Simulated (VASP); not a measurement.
A run of VASP 6.6.1 is set up as follows.

INCAR

```
PREC = Accurate
ENCUT = 600
EDIFF = 1E-6
ISMEAR = 0
SIGMA = 0.02
LREAL = False
LASPH = True
NELM = 100
ALGO = Normal
ISIF = 3
LWAVE = False
LCHARG = False
IBRION = 2
NSW = 100
EDIFFG = -0.002
```

The input KPOINTS:

```
Automatic mesh
0
Gamma
  9 9 2
```

The input POSCAR:

```
WSe2
1.0
    3.3199329200      0.0000000000      0.0000000000
   -1.6599664600      2.8751462500      0.0000000000
    0.0000000000      0.0000000000     13.7371873000
W Se
2 4
Direct
    0.6666666700      0.3333333300      0.7500000000
    0.3333333300      0.6666666700      0.2500000000
    0.3333333300      0.6666666700      0.8710007900
    0.6666666700      0.3333333300      0.3710007900
    0.3333333300      0.6666666700      0.6289992100
    0.6666666700      0.3333333300      0.1289992100
```

Potentials or basis: VASP PAW LDA potentials, release 64 (W_sv, Se).

Launch:

```console
$ cat potpaw_LDA.64/W_sv/POTCAR potpaw_LDA.64/Se/POTCAR > POTCAR
$ mpirun -np 1 vasp_std > vasp.out
```

**Question.** What does it give for the relaxed volume?

**Answer.** 19.62 Å³/atom.

**Question.** Predict the space group after relaxing (to 0.1 Å).

**Answer.** P6_3/mmc (No. 194).

Step by step:
| step | energy change (eV) | largest force (eV/Å) | pressure (GPa) | volume (Å³) |
| --- | --- | --- | --- | --- |
| 1 | 0.0000 | 0.2373 | -4.70 | 131.13 |
| 2 | 0.1735 | 1.6218 | 10.36 | 119.33 |
| 3 | -0.0701 | 0.3537 | -0.12 | 126.84 |
| 4 | -0.0896 | 0.0946 | -0.23 | 125.62 |
| 5 | -0.0896 | 0.0851 | -0.23 | 125.58 |
| 6 | -0.0936 | 0.1174 | 0.05 | 124.93 |
| 7 | -0.1027 | 0.2182 | 0.95 | 123.01 |
| 8 | -0.1040 | 0.4303 | 2.97 | 119.19 |
| 9 | -0.1062 | 0.3459 | 2.09 | 120.77 |
| 10 | -0.1068 | 0.3430 | 2.09 | 120.72 |
| 11 | -0.1084 | 0.3359 | 2.07 | 120.57 |
| 12 | -0.1116 | 0.3211 | 2.02 | 120.28 |
| 13 | -0.1176 | 0.2922 | 1.93 | 119.69 |
| 14 | -0.1272 | 0.2347 | 1.79 | 118.50 |
| 15 | -0.1353 | 0.1199 | 1.67 | 116.14 |
| 16 | -0.1393 | 0.0578 | 1.02 | 116.75 |
| 17 | -0.1418 | 0.0309 | 0.12 | 117.63 |
| 18 | -0.1418 | 0.0402 | 0.05 | 117.73 |
| 19 | -0.1418 | 0.0444 | 0.01 | 117.76 |
| 20 | -0.1421 | 0.0326 | 0.01 | 117.81 |
| 21 | -0.1427 | 0.0023 | 0.02 | 117.94 |
| 22 | -0.1427 | 0.0120 | 0.02 | 117.98 |
| 23 | -0.1427 | 0.0106 | 0.02 | 117.97 |
| 24 | -0.1427 | 0.0076 | 0.01 | 117.98 |
| 25 | -0.1427 | 0.0016 | -0.08 | 118.01 |
| 26 | -0.1427 | 0.0003 | -0.08 | 118.01 |
| 27 | -0.1427 | 0.0038 | -0.04 | 117.99 |
| 28 | -0.1427 | 0.0019 | -0.04 | 118.00 |
| 29 | -0.1427 | 0.0009 | -0.05 | 118.00 |
| 30 | -0.1427 | 0.0013 | -0.07 | 118.00 |
| 31 | -0.1427 | 0.0027 | -0.05 | 117.98 |
| 32 | -0.1427 | 0.0052 | -0.04 | 117.95 |
| 33 | -0.1427 | 0.0105 | -0.03 | 117.88 |
| 34 | -0.1428 | 0.0083 | -0.04 | 117.92 |
| 35 | -0.1428 | 0.0090 | -0.02 | 117.87 |
| 36 | -0.1428 | 0.0112 | 0.04 | 117.75 |
| 37 | -0.1428 | 0.0000 | 0.00 | 117.74 |

The LDA cell relaxation behind this (6 atoms in its input) took 32 min on one MPI rank of Intel Xeon Platinum 8259CL (Skylake/Cascade Lake). The host was shared, so the time is rough.
